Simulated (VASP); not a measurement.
A run of VASP 6.6.1 is set up as follows.

The input POSCAR:

```
Rh
1.0
    0.0000000000      1.9110577500      1.9015500000
    1.9015500000      0.0000000000      1.9015500000
    1.9015500000      1.9110577500      0.0000000000
Rh
1
Direct
    0.0000000000      0.0000000000      0.0000000000
```

The input INCAR.step1:

```
SYSTEM = Rh
ALGO     = Normal         ! electronic algorithm
EDIFF    = 1E-5           ! SCF threshold, eV
ENCUT    = 680            ! plane-wave cutoff, eV
GGA      = PE             ! functional
GGA_COMPAT= .False.      
ISMEAR   = 0              ! smearing method
LASPH    = .True.         ! aspherical terms in the spheres
LCHARG   = .False.        ! write CHGCAR
LREAL    = .False.        ! projectors in reciprocal space
LWAVE    = .True.         ! write WAVECAR
NBANDS   = 14             ! bands
NELM     = 120            ! most SCF steps
PREC     = Accurate       ! precision mode
SIGMA    = 0.15           ! smearing width, eV
```

INCAR.step2

```
SYSTEM = Rh
ALGO     = Normal         ! electronic algorithm
EDIFF    = 1E-6           ! SCF threshold, eV
ENCUT    = 680            ! plane-wave cutoff, eV
GGA_COMPAT= .False.      
ISIF     = 2              ! what is computed and relaxed
ISMEAR   = 0              ! smearing method
ISTART   = 1            
LASPH    = .True.         ! aspherical terms in the spheres
LCHARG   = .False.        ! write CHGCAR
LMIXTAU  = .True.       
LREAL    = .False.        ! projectors in reciprocal space
LWAVE    = .False.        ! write WAVECAR
METAGGA  = R2SCAN         ! meta-GGA
NBANDS   = 14             ! bands
NELM     = 120            ! most SCF steps
PREC     = Accurate       ! precision mode
SIGMA    = 0.15           ! smearing width, eV
```

The input KPOINTS:

```
k-points
0
Gamma
  22 22 22
  0 0 0
```

Potentials or basis: VASP PAW PBE potentials, release 64 (Rh_sv_GW).

Run with:

```bash
$ cat potpaw_PBE.64/Rh_sv_GW/POTCAR > POTCAR
$ cp INCAR.step1 INCAR
$ mpirun -np 1 vasp_std > vasp.out
$ cp INCAR.step2 INCAR
$ mpirun -np 1 vasp_std > vasp.out
```

Problem. Estimate the pressure.

Solution. -1.9 GPa.

Problem. Predict the band gap on the k mesh.

Solution. Zero (an odd number of electrons rules out a gap without spin polarisation).

Stress tensor (GPa, compression positive):
```
-1.54  0.00  0.00
 0.00 -2.74  0.00
 0.00  0.00 -1.54
```

Caveat: the cell differs from its parent crystal (strain +0.0050 x Voigt [0, 1, 0, 0, 0, 0]); the PAW data sets were made with another functional, which shifts forces and pressure a little.

The r2SCAN single point behind this took 8.4 min of wall time on one MPI rank of Intel Xeon Platinum 8259CL (Skylake/Cascade Lake). The host was shared with other jobs, which can slow a run.
